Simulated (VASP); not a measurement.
# Al2Cu (Fmmm) in VASP: notebook

Al2Cu is run at these levels: LDA; tasks: single point.

All numbers are computed with VASP 6.6.1; they aren't measurements. Logs are shortened: lines on timing, memory, paths and dates and some standing lists are left out, and cuts for length are marked.

## Step 1: The cell of the first run

The structure is orthorhombic, space group Fmmm (No. 69). The conventional cell has a = 5.396 Å, b = 5.547 Å, c = 6.067 Å, α = 90.00°, β = 90.00°, γ = 90.00°. Al (site symmetry 222) has 4 Cu at 2.46 Å and 6 Al at 2.70 to 3.03 Å within 3.2 Å. Cu (site symmetry mmm) has 8 Al at 2.46 Å within 3.2 Å.

## Step 2: Single point, LDA

File INCAR:

```
SYSTEM = Al2Cu
  ALGO = Fast
  EDIFF = 1E-6
  ENCUT = 520
  ISIF = 2
  ISMEAR = 0
  LASPH = .True.
  LCHARG = .False.
  LREAL = .False.
  LWAVE = .False.
  NBANDS = 16
  NELM = 80
  PREC = Accurate
  SIGMA = 0.15
```

File KPOINTS:

```
k-points
0
Gamma
  14 14 14
  0 0 0
```

File POSCAR:

```
Al2Cu
1.0
   -1.9078438033      1.9078438033      3.0335643484
    1.9078438033     -1.9078438033      3.0335643484
    1.9611680075      1.9611680075     -3.0335643484
Al Cu
2 1
Direct
    0.7500000000      0.2500000000      0.5000000000
    0.2500000000      0.7500000000      0.5000000000
    0.5000000000      0.5000000000      0.0000000000
```

Potentials or basis: VASP PAW LDA potentials, release 64 (Al, Cu).

Started as:

```sh
cat potpaw_LDA.64/Al/POTCAR potpaw_LDA.64/Cu/POTCAR > POTCAR
mpirun -np 1 vasp_std > vasp.out
```

OUTCAR:

```text
SYSTEM = Al2Cu
   EDIFF = 1E-6
   ENCUT = 520
   ISIF = 2
   ISMEAR = 0
   LASPH = .True.
   LREAL = .False.
   NELM = 80
   PREC = Accurate

 ion  position               nearest neighbor table
   1  0.750  0.250  0.500-   3 2.46   3 2.46   3 2.46   3 2.46   2 2.70   2 2.70   2 2.77   2 2.77
                             2 3.03   2 3.03
   2  0.250  0.750  0.500-   3 2.46   3 2.46   3 2.46   3 2.46   1 2.70   1 2.70   1 2.77   1 2.77
                             1 3.03   1 3.03
   3  0.500  0.500  0.000-   2 2.46   1 2.46   1 2.46   2 2.46   1 2.46   2 2.46   2 2.46   1 2.46

  LATTYP: Found a face centered orthorhombic cell.
 ALAT       =     5.3961971630
 B/A-ratio  =     1.0279499842
 C/A-ratio  =     1.1243341400

  Lattice vectors:

 A1 = (   1.9611680075,   1.9611680075,   3.0335643484)
 A2 = (   1.9078438033,  -1.9078438033,   3.0335643484)
 A3 = (   3.8690118108,   0.0533242042,   0.0000000000)

Analysis of symmetry for initial positions (statically):
=====================================================================
 Subroutine PRICEL returns:
 Original cell was already a primitive cell.

 Routine SETGRP: Setting up the symmetry group for a
 face centered orthorhombic supercell.

 Subroutine GETGRP returns: Found  8 space group operations
 (whereof  8 operations were pure point group operations)
 out of a pool of  8 trial point group operations.

The static configuration has the point symmetry D_2h.

Analysis of symmetry for dynamics (positions and initial velocities):
=====================================================================
 Subroutine PRICEL returns:
 Original cell was already a primitive cell.

 Routine SETGRP: Setting up the symmetry group for a
 face centered orthorhombic supercell.

 Subroutine GETGRP returns: Found  8 space group operations
 (whereof  8 operations were pure point group operations)
 out of a pool of  8 trial point group operations.

The dynamic configuration has the point symmetry D_2h.

 Subroutine INISYM returns: Found  8 space group operations
 (whereof  8 operations are pure point group operations),
 and found     1 'primitive' translations

----------------------------------------------------------------------------------------

                                     Primitive cell

  volume of cell :      45.4016

  direct lattice vectors                    reciprocal lattice vectors
    -1.907843803  1.907843803  3.033564348    -0.003562926  0.258513036  0.164822612
     1.907843803 -1.907843803  3.033564348     0.258513036 -0.003562926  0.164822612
     1.961168007  1.961168007 -3.033564348     0.254950110  0.254950110  0.000000000

  length of vectors
     4.059833569  4.059833569  4.110337281     0.306607531  0.306607531  0.360553904

  position of ions in fractional coordinates (direct lattice)
     0.750000000  0.250000000  0.500000000
     0.250000000  0.750000000  0.500000000
     0.500000000  0.500000000  0.000000000

  ion indices of the primitive-cell ions
   primitive index   ion index
                 1           1
                 2           2
                 3           3

----------------------------------------------------------------------------------------

 KPOINTS: k-points

Automatic generation of k-mesh.
 Grid dimensions read from file:
 generate k-points for:   14   14   14

 Generating k-lattice:

  Cartesian coordinates                     Fractional coordinates (reciprocal lattice)
    -0.000254495  0.018465217  0.011773044     0.071428571  0.000000000  0.000000000
     0.018465217 -0.000254495  0.011773044     0.000000000  0.071428571  0.000000000
     0.018210722  0.018210722  0.000000000     0.000000000  0.000000000  0.071428571

  Length of vectors
     0.021900538  0.021900538  0.025753850

  Shift w.r.t. Gamma in fractional coordinates (k-lattice)
     0.000000000  0.000000000  0.000000000

 Subroutine IBZKPT returns following result:
 ===========================================

 Found    428 irreducible k-points:

 Following reciprocal coordinates:
            Coordinates               Weight
  0.000000  0.000000  0.000000      1.000000
  0.071429  0.000000  0.000000      8.000000
  0.142857  0.000000 -0.000000      8.000000
  0.214286  0.000000 -0.000000      8.000000
  0.285714  0.000000 -0.000000      8.000000
  0.357143  0.000000  0.000000      8.000000
[... 16 lines left out ...]
  0.214286  0.142857 -0.000000      8.000000
  0.285714  0.142857 -0.000000      8.000000
 [... further k-points ...]
   k-points           NKPTS =    428   k-points in BZ     NKDIM =    428   number of bands    NBANDS=     16
   number of dos      NEDOS =    301   number of ions     NIONS =      3
   total plane-waves  NPLWV =  28800
   dimension x,y,z NGX =    30 NGY =   30 NGZ =   32
   dimension x,y,z NGXF=    60 NGYF=   60 NGZF=   64
   ions per type =               2   1
   NGX,Y,Z   is equivalent  to a cutoff of  12.28, 12.28, 12.94 a.u.
   NGXF,Y,Z  is equivalent  to a cutoff of  24.57, 24.57, 25.89 a.u.
 SYSTEM =  Al2Cu
   PREC   = accura    normal or accurate (medium, high low for compatibility)
   ISTART =      0    job   : 0-new  1-cont  2-samecut
   ICHARG =      2    charge: 1-file 2-atom 10-const
   ISPIN  =      1    spin polarized calculation?
   LNONCOLLINEAR =      F non collinear calculations
   LSORBIT =      F    spin-orbit coupling
   LASPH  =      T    aspherical Exc in radial PAW
   ENCUT  =  520.0 eV  38.22 Ry    6.18 a.u.   7.55  7.55  7.64*2*pi/ulx,y,z
   NELM   =     80;   NELMIN=  2; NELMDL= -5     # of ELM steps
   EDIFF  = 0.1E-05   stopping-criterion for ELM
   LREAL  =      F    real-space projection
   EDIFFG = 0.1E-04   stopping-criterion for IOM
   NSW    =      0    number of steps for IOM
   IBRION =     -1    ionic relax: 0-MD 1-quasi-New 2-CG
   NFREE  =      0    steps in history (QN), initial steepest desc. (CG)
   ISIF   =      2    stress and relaxation
   ISYM   =      2    0-nonsym 1-usesym 2-fastsym
   POTIM  = 0.5000    time-step for ionic-motion
   TEBEG  =    0.0;   TEEND  =   0.0 temperature during run
   PSTRESS=    0.0 pullay stress
   NELECT =      17.0000    total number of electrons
   NUPDOWN=      -1.0000    fix difference up-down
   EMIN   =  10.00;   EMAX   =-10.00  energy-range for DOS
   EFERMI =   0.00;   METHOD = LEGACY
   ISMEAR =     0;   SIGMA  =   0.15  broadening in eV -4-tet -1-fermi 0-gaus
   EFERMI_NEDOS =   21; number of points for ismear=-14 and -15
   IALGO  =     68    algorithm
   IMIX   =      4    mixing-type and parameters
     AMIX     =   0.40;   BMIX     =  1.00
     AMIX_MAG =   1.60;   BMIX_MAG =  1.00
  volume/ion in A,a.u.               =      15.13       102.13
  Fermi-wavevector in a.u.,A,eV,Ry     =   1.179961  2.229802 18.943489  1.392307
  Thomas-Fermi vector in A             =   2.316262
   LORBIT       =      0    0 simple, 1 ext, 2 COOP (PROOUT), +10 PAW based schemes
   GGA     = CA    functional components
   LHFCALC =     F    Hartree Fock is set to
   AEXX    =    0.0000 exact exchange contribution
   IVDW    =     0    specifies the selected vdW correction
   LEPSILON=     F    determine dielectric tensor
   LRPA    =     F    only Hartree local field effects (RPA)
 non-spin polarized calculation
 RMM-DIIS sequential band-by-band and
 Gauss-broadening in eV      SIGMA  =   0.15
  energy-cutoff  :      520.00
  volume of cell :       45.40
 maximum number of plane-waves:      1244
   NGX = 15   NGY = 15   NGZ = 15

 number of electron      17.0000007 magnetization

 Free energy of the ion-electron system (eV)
  ---------------------------------------------------
  ext. energy  EPLUGINS =         0.00000000
  ---------------------------------------------------
  free energy    TOTEN  =       -13.60085614 eV

  energy without entropy =      -13.59164901  energy(sigma->0) =      -13.59625258

 E-fermi :   7.3232     XC(G=0): -10.8754

 val. band max:        7.3204187957   @ k =  -0.4286   0.1429   0.0714
 cond. band min:       7.3260203239   @ k =  -0.2143  -0.2143   0.2143
 fundamental gap:      0.0056015282
 Fermi energy:         7.3231995196

 k-point     1 :       0.0000    0.0000    0.0000
  band No.  band energies     occupation
      1      -3.1835      2.00000
      2       2.4925      2.00000
      3       2.5236      2.00000
      4       2.6045      2.00000
      5       3.0223      2.00000
      6       3.2062      2.00000
[... 8 lines left out ...]
     15      13.8758      0.00000
     16      15.1730      0.00000

 k-point     2 :       0.0714    0.0000    0.0000
  band No.  band energies     occupation
      1      -3.1126      2.00000
      2       2.4837      2.00000
      3       2.5271      2.00000
      4       2.6087      2.00000
      5       3.0214      2.00000
      6       3.2017      2.00000
[... 8 lines left out ...]
     15      14.1087      0.00000
     16      14.4517      0.00000

 k-point     3 :       0.1429    0.0000   -0.0000
  band No.  band energies     occupation
      1      -2.9010      2.00000
      2       2.4265      2.00000
      3       2.5553      2.00000
      4       2.6267      2.00000
      5       3.0226      2.00000
      6       3.1904      2.00000
[... 8 lines left out ...]
     15      13.8019      0.00000
     16      14.3438      0.00000

 k-point     4 :       0.2143    0.0000   -0.0000
  band No.  band energies     occupation
      1      -2.5514      2.00000
      2       2.3092      2.00000
      3       2.6003      2.00000
      4       2.6507      2.00000
      5       3.0364      2.00000
      6       3.1777      2.00000
[... 8 lines left out ...]
     15      13.9617      0.00000
     16      14.9087      0.00000
[... 324 lines left out ...]
 k-point    22 :       0.1429    0.1429    0.0000
  band No.  band energies     occupation
      1      -2.4703      2.00000
      2       2.3897      2.00000
      3       2.5562      2.00000
      4       2.6815      2.00000
      5       2.9856      2.00000
      6       3.1900      2.00000
[... 8 lines left out ...]
     15      15.8897      0.00000
     16      17.0051      0.00000

 k-point    23 :       0.2143    0.1429   -0.0000
  band No.  band energies     occupation
      1      -2.0516      2.00000
      2       2.2810      2.00000
      3       2.5763      2.00000
      4       2.7247      2.00000
      5       2.9880      2.00000
      6       3.1818      2.00000
[... 8 lines left out ...]
     15      16.2901      0.00000
     16      17.3374      0.00000

 k-point    24 :       0.2857    0.1429   -0.0000
  band No.  band energies     occupation
      1      -1.5086      2.00000
      2       2.0577      2.00000
      3       2.6003      2.00000
      4       2.7470      2.00000
      5       3.0206      2.00000
      6       3.1631      2.00000
[... 8 lines left out ...]
     15      15.7712      0.00000
     16      17.9865      0.00000

 [... further k-points ...]

------------------------ aborting loop because EDIFF is reached ----------------------------------------

  FORCE on cell =-STRESS in cart. coord.  units (eV):
  Direction    XX          YY          ZZ          XY          YZ          ZX
  --------------------------------------------------------------------------------------
  -------------------------------------------------------------------------------------
  Total        1.3334498      1.3334498     -1.3660161     -0.5907687      0.0000000      0.0000000
  in kB       47.0561560     47.0561560    -48.2053885    -20.8476561      0.0000000      0.0000000
  external PRESSURE =      15.3023079 kB  Pullay stress =       0.0000000 kB

 VOLUME and BASIS-vectors are now :
 -----------------------------------------------------------------------------
  energy-cutoff  :      520.00
  volume of cell :       45.40
      direct lattice vectors                 reciprocal lattice vectors
    -1.907843803  1.907843803  3.033564348    -0.003562926  0.258513036  0.164822612
     1.907843803 -1.907843803  3.033564348     0.258513036 -0.003562926  0.164822612
     1.961168007  1.961168007 -3.033564348     0.254950110  0.254950110  0.000000000

 POSITION                                       TOTAL-FORCE (eV/Angst)
 -----------------------------------------------------------------------------------
      0.02666      1.93451      1.51678        -0.000000     -0.000000      0.000000
      1.93451      0.02666      1.51678        -0.000000      0.000000      0.000000
      0.00000      0.00000      3.03356         0.000000      0.000000     -0.000000
 -----------------------------------------------------------------------------------
    total drift:                                0.000000     -0.000000      0.000000

  FREE ENERGIE OF THE ION-ELECTRON SYSTEM (eV)
  ---------------------------------------------------
  free  energy   TOTEN  =       -13.6008561387 eV

  energy  without entropy=      -13.5916490121  energy(sigma->0) =      -13.59625258
```

It took 6.8 min on 1 thread of Intel Xeon Platinum 8488C (Sapphire Rapids), shared host; peak memory 0.39 GiB.

What came out:

| Item | Value |
| --- | --- |
| Free energy | -13.6009 eV |
| Pressure | 1.5 GPa |
| Band gap on the k mesh | zero (an odd number of electrons rules out a gap without spin polarisation) |

Stress tensor (GPa, compression positive):
```
 4.71 -2.08  0.00
-2.08  4.71  0.00
 0.00  0.00 -4.82
```

Levels at points of the mesh, in eV from the Fermi level:
| k point | band 5 | band 6 | band 7 | band 8 | band 9 | band 10 | band 11 | band 12 | band 13 | band 14 |
| --- | --- | --- | --- | --- | --- | --- | --- | --- | --- | --- |
| (0.00, 0.00, 0.00) | -4.30 | -4.12 | 2.34 | 2.55 | 2.87 | 3.16 | 3.33 | 3.87 | 4.62 | 5.15 |
| (0.50, 0.00, 0.00) | -4.26 | -4.14 | -4.03 | 0.07 | 1.11 | 2.27 | 3.26 | 4.59 | 4.71 | 9.39 |
| (0.50, 0.50, 0.00) | -4.16 | -4.09 | -3.69 | -2.65 | -2.00 | -0.10 | 1.27 | 9.02 | 9.39 | 9.50 |
| (0.00, 0.00, 0.50) | -4.15 | -4.11 | -3.75 | -2.56 | -1.70 | 0.24 | 1.46 | 8.82 | 9.05 | 9.39 |
| (0.50, 0.50, 0.50) | -4.30 | -4.11 | -4.00 | -1.66 | -1.45 | 1.35 | 1.94 | 9.15 | 10.91 | 11.85 |

Caveat: the cell differs from its parent crystal (strain +e along x and -e along y -0.0133, strain +e along z and -e/2 along x and y +0.0700); the stress differs along the axes, from -5 to 5 GPa.

(Part 1 of 2 ends here.)
